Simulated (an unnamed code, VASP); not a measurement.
# GaAs in VASP and in the unnamed code

File INCAR:

```
PREC = Accurate
ENCUT = 600
EDIFF = 1E-6
ISMEAR = 0
SIGMA = 0.1
LREAL = Auto
LASPH = T
NELM = 60
ALGO = Fast
ISIF = 3
LWAVE = F
LCHARG = F
GGA = PE
IBRION = 2
NSW = 100
EDIFFG = -0.01
KPAR = 4
```

KPOINTS

```
regular mesh
0
Gamma
  6 6 6
```

Contents of POSCAR:

```
GaAs
1.0
    7.0531140000      0.0000000000      0.0000000000
    0.0000000000      7.0531140000      0.0000000000
    0.0000000000      0.0000000000      7.0531140000
Ga As
8 8
Direct
    0.3416410000      0.3416410000      0.3416410000
    0.1583590000      0.6583590000      0.8416410000
    0.8416410000      0.1583590000      0.6583590000
    0.6583590000      0.8416410000      0.1583590000
    0.6583590000      0.6583590000      0.6583590000
    0.8416410000      0.3416410000      0.1583590000
    0.1583590000      0.8416410000      0.3416410000
    0.3416410000      0.1583590000      0.8416410000
    0.1409850000      0.1409850000      0.1409850000
    0.3590150000      0.8590150000      0.6409850000
    0.6409850000      0.3590150000      0.8590150000
    0.8590150000      0.6409850000      0.3590150000
    0.8590150000      0.8590150000      0.8590150000
    0.6409850000      0.1409850000      0.3590150000
    0.3590150000      0.6409850000      0.1409850000
    0.1409850000      0.3590150000      0.6409850000
```

Input for the unnamed code:

```yaml
crystal:
  lattice:
    - [7.053114, 0.0, 0.0]
    - [0.0, 7.053114, 0.0]
    - [0.0, 0.0, 7.053114]
  atoms:
    - { symbol: Ga, position: [0.341641, 0.341641, 0.341641] }
    - { symbol: Ga, position: [0.158359, 0.658359, 0.841641] }
    - { symbol: Ga, position: [0.841641, 0.158359, 0.658359] }
    - { symbol: Ga, position: [0.658359, 0.841641, 0.158359] }
    - { symbol: Ga, position: [0.658359, 0.658359, 0.658359] }
    - { symbol: Ga, position: [0.841641, 0.341641, 0.158359] }
    - { symbol: Ga, position: [0.158359, 0.841641, 0.341641] }
    - { symbol: Ga, position: [0.341641, 0.158359, 0.841641] }
    - { symbol: As, position: [0.140985, 0.140985, 0.140985] }
    - { symbol: As, position: [0.359015, 0.859015, 0.640985] }
    - { symbol: As, position: [0.640985, 0.359015, 0.859015] }
    - { symbol: As, position: [0.859015, 0.640985, 0.359015] }
    - { symbol: As, position: [0.859015, 0.859015, 0.859015] }
    - { symbol: As, position: [0.640985, 0.140985, 0.359015] }
    - { symbol: As, position: [0.359015, 0.640985, 0.140985] }
    - { symbol: As, position: [0.140985, 0.359015, 0.640985] }
basis:
  ecutwfc: 420
kpoints:
  mp_grid: { grid: [6, 6, 6] }
hamiltonian:
  xc: pbe
scf:
  occupations: { method: gaussian, width: 0.1 }
output:
  forces: true
  stress: true
  eigenvalues: true
relax:
  adjacent_minimum: "off"
  f_tol: 0.01
  max_steps: 80
  cell: { stress_tol: 0.05 }
```

Alike in both runs: task relaxation of cell and atoms; functional PBE; k mesh 6 × 6 × 6; occupations gaussian, width 0.1 eV; no spin polarisation.

|  | VASP | unnamed code |
| --- | --- | --- |
| version | VASP 6.6.1 | unnamed code |
| potentials or method | VASP PAW PBE potentials, release 64 (Ga_d, As) | scalar-relativistic, plane waves, PAW |
| plane-wave cutoff (eV) | 600 | 420 |
| valence electrons in the cell | 144 | 224 |

|  | VASP | unnamed code | unnamed code less VASP |
| --- | --- | --- | --- |
| gap on the k mesh at the Fermi level, each at its own relaxed structure (eV) | none | none | - |
| relaxed volume (Å³/atom) | 21.92 | 21.86 | -0.054 |
| relaxed length of the cell vector where the two differ most in proportion (Å) | 7.052 | 7.046 | -0.0058 |

A gap of «none» marks a metal or a gap that the smearing closes. VASP's potentials hold 144 valence electrons a cell and the unnamed code's 224, so a difference there can come from the potentials and not from the codes.

Cost of the runs:

|  | VASP | unnamed code |
| --- | --- | --- |
| wall time | not given | 251 s |
| run on | 4 cores (one MPI rank each) | 1 thread |
| processor | virtual AMD Turin | Arm Neoverse V2 |
| launch command | `mpirun -np 4 vasp_std > vasp.out` | `dft run input.yaml --threads 1 --pin off --max-ram 2560MiB --backend cpu --events-out ev --progress --plain --runs-dir out` |

Each run was timed once on a host shared with other jobs, which can slow it. The unnamed code's time covers its whole relaxation, of 3 steps. The unnamed code was a development build. These times show the scale of the cost.
